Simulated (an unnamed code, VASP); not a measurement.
**ScBiTe3: VASP beside the unnamed code**

```
Sc Bi Te
1.0
     2.86677   -3.38828    0.00000
     2.86677    3.38828    0.00000
     0.00000    0.00000    9.42267
Sc Bi Te
1 1 3
Direct
  0.00000 0.00000 0.50000
  0.50000 0.50000 0.00000
  0.50000 0.50000 0.33899
  0.50000 0.50000 0.66101
  0.00000 0.00000 0.00000
```

Alike in both runs: task single point; functional PBE; k mesh 4 × 4 × 2; occupations gaussian, width 0.1 eV; no spin polarisation.

|  | VASP | unnamed code |
| --- | --- | --- |
| version | VASP 6.6.1 | unnamed code |
| potentials or method | VASP PAW PBE potentials, release 64 (Sc_sv, Bi_d, Te) | scalar-relativistic, plane waves, PAW |
| plane-wave cutoff (eV) | 520 | 420 |
| valence electrons in the cell | 44 | 74 |

|  | VASP | unnamed code | unnamed code less VASP |
| --- | --- | --- | --- |
| gap on the k mesh at the Fermi level (eV) | none | none | - |
| pressure (GPa) | -2.2 | -2.2 | +0.01 |
| traceless stress, the component that is largest in VASP (GPa) | -4.92 | -4.92 | +0.002 |
| rms of the force components (eV/Å) | 0.048 | 0.046 | -0.0017 |

Atom by atom the forces differ by 0.002 eV/Å (rms over components). A gap of «none» marks a metal or a gap that the smearing closes. VASP's potentials hold 44 valence electrons a cell and the unnamed code's 74, so a difference there can come from the potentials and not from the codes.

Neither program's run includes spin-orbit coupling.

Run times:

|  | VASP | unnamed code |
| --- | --- | --- |
| wall time | not given | 7 s |
| run on | 1 core | 1 thread |
| processor | virtual AMD Turin | Arm Neoverse V2 |
| launch command | `mpirun -np 1 vasp_std > vasp.out` | `dft run input.yaml --threads 1 --pin off --max-ram 2560MiB --backend cpu --events-out ev --progress --plain --runs-dir out` |

Each time is that of a single run on a shared host, so it is rough. A time includes anything else that the run computed. The unnamed code was a development build.
